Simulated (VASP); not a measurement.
CdSiN2, 4 atoms in the cell. Symmetry: P3m1, No. 156, trigonal system. The conventional cell has a = 3.164 Å, b = 3.164 Å, c = 5.831 Å, α = 90.00°, β = 90.00°, γ = 120.00°. Cd (site symmetry 3m) has 4 N at 2.17 to 2.36 Å within 2.9 Å. Si (site symmetry 3m) has 4 N at 1.63 to 1.94 Å within 2.2 Å. N (site symmetry 3m) has 3 Si at 1.94 Å and 1 Cd at 2.36 Å within 2.6 Å. Within 2.2 Å of N (site symmetry 3m) lie 1 Si at 1.63 Å and 3 Cd at 2.17 Å.  This cell differs from its parent crystal: strain +1.5%.

* Program: VASP 6.6.1
* Task: single point
* Functional: r2SCAN
* Potentials or basis: VASP PAW PBE potentials, release 64 (Cd, Si, N)
* Cutoff: 660 eV
* k mesh: 12 × 12 × 4
* Occupations: fermi-dirac, width 0.02 eV
* Spin: no spin polarisation
* Dipole correction: no
* Further INCAR settings: ALGO = Normal; EDIFF = 1e-06; NBANDS = 21

Potentials or basis: VASP PAW PBE potentials, release 64 (Cd, Si, N).

The run is started by

```console
$ cat potpaw_PBE.64/Cd/POTCAR potpaw_PBE.64/Si/POTCAR potpaw_PBE.64/N/POTCAR > POTCAR
$ cp INCAR.step1 INCAR
$ mpirun -np 1 vasp_std > vasp.out
$ cp INCAR.step2 INCAR
$ mpirun -np 1 vasp_std > vasp.out
```

Hardware: 1 thread of Intel Xeon 8259CL, with other jobs on the host.

Problem. Estimate the wall time of this run.

Solution. Wall time 11 min on 1 thread of Intel Xeon 8259CL, with other jobs on the host, peak memory 0.27 GiB. Counts: k points 69.
